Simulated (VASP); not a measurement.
A run of VASP 6.6.1 is set up as follows.

Contents of POSCAR:

```
Hf
1.0
    4.9787987234      0.0000000000      0.0000000000
   -2.4893993617      4.3117661748      0.0000000000
    0.0000000000      0.0000000000      3.0924575900
Hf
3
Direct
    0.6666666667      0.3333333333      0.5000000000
    0.3333333333      0.6666666667      0.5000000000
    0.0000000000      0.0000000000      0.0000000000
```

The input INCAR.step1:

```
  PREC = Accurate
  ENCUT = 520
  ISMEAR = 0
  SIGMA = 0.05
  LREAL = F
  LASPH = T
  NELM = 100
  NBANDS = 22
  GGA = PE
  ALGO = Normal
  EDIFF = 1E-4
  LWAVE = T
  LCHARG = F
```

The input INCAR.step2:

```
  PREC = Accurate
  ENCUT = 520
  EDIFF = 1E-6
  ISMEAR = 0
  SIGMA = 0.05
  LREAL = F
  LASPH = T
  NELM = 100
  ALGO = Normal
  ISIF = 2
  LWAVE = F
  LCHARG = T
  METAGGA = R2SCAN
  LMIXTAU = T
  LELF = T
  LVHAR = T
  NBANDS = 22
  ISTART = 1
```

KPOINTS

```
Automatic mesh
0
Gamma
  10 10 12
```

Potentials or basis: VASP PAW PBE potentials, release 64 (Hf_pv).

Command:

```console
$ cat potpaw_PBE.64/Hf_pv/POTCAR > POTCAR
$ cp INCAR.step1 INCAR
$ mpirun -np 1 vasp_std > vasp.out
$ cp INCAR.step2 INCAR
$ mpirun -np 1 vasp_std > vasp.out
```

(1) Estimate the band gap on the k mesh.

(2) Estimate the pressure.

## Answers

(1) zero (bands 15 and 16 overlap by 0.83 eV).

(2) -1.0 GPa.

Caveat: the PAW data sets were made with another functional, which shifts forces and pressure a little; spin-orbit coupling is left out, which moves the levels of the heavy elements.

Cost: the r2SCAN single point behind this (3 atoms in its input) took 4.2 min of wall time on one MPI rank of AMD EPYC 9R45 (Zen 5). The host was shared with other jobs.
